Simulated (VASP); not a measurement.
Zn3N4:

```xyz
7
Lattice="4.0996 0.0000 0.0000 0.0000 4.0996 0.0000 0.0000 0.0000 4.0996" Properties=species:S:1:pos:R:3 pbc="T T T"
Zn    2.0498    2.0498    0.0000
Zn    0.0000    2.0498    2.0498
Zn    2.0498    0.0000    2.0498
N     2.0498    2.0498    2.0498
N     2.0498    0.0000    0.0000
N     0.0000    2.0498    0.0000
N     0.0000    0.0000    2.0498
```

The cell was generated, and may not be a known phase.

| Property | Result |
| --- | --- |
| Program | VASP 6.6.1 |
| Task | relaxation of cell and atoms |
| Functional | PBE |
| Potentials or basis | VASP PAW PBE potentials, release 64 (Zn, N) |
| Cutoff | 600 eV |
| k mesh | 4 × 4 × 4 |
| Occupations | gaussian, width 0.1 eV |
| Spin | no spin polarisation |

At the start: pressure 14.5 GPa; volume 9.84 Å³/atom.

Where does the relaxation end?

Over 3 steps the energy falls by 36.0 meV/atom and the volume is 10.70 Å³/atom (+8.7 %); space group Pm-3m (No. 221, to 0.1 Å) before and after.

The path:
```tsv
step	energy change (eV)	largest force (eV/Å)	pressure (GPa)	volume (Å³)
1	0.0000	0.0000	14.47	68.90
2	-0.1947	0.0000	-5.48	78.15
3	-0.2523	0.0000	-0.01	74.92
```

Final structure:
```
Zn N
1.0
     4.21561    0.00000    0.00000
     0.00000    4.21561    0.00000
     0.00000    0.00000    4.21561
Zn N
3 4
Direct
  0.50000 0.50000 0.00000
  0.00000 0.50000 0.50000
  0.50000 0.00000 0.50000
  0.50000 0.50000 0.50000
  0.50000 0.00000 0.00000
  0.00000 0.50000 0.00000
  0.00000 0.00000 0.50000
```

Caveat: the k points lie up to 0.37 Å⁻¹ apart in the final cell, too coarse for converged energies and pressures of a metal.

The PBE cell relaxation behind this (7 atoms in its input) took 99 s on one MPI rank of Intel Xeon 8481C. The command was `mpirun -np 1 vasp_std > vasp.out`. The host was shared with other jobs, which can slow a run.
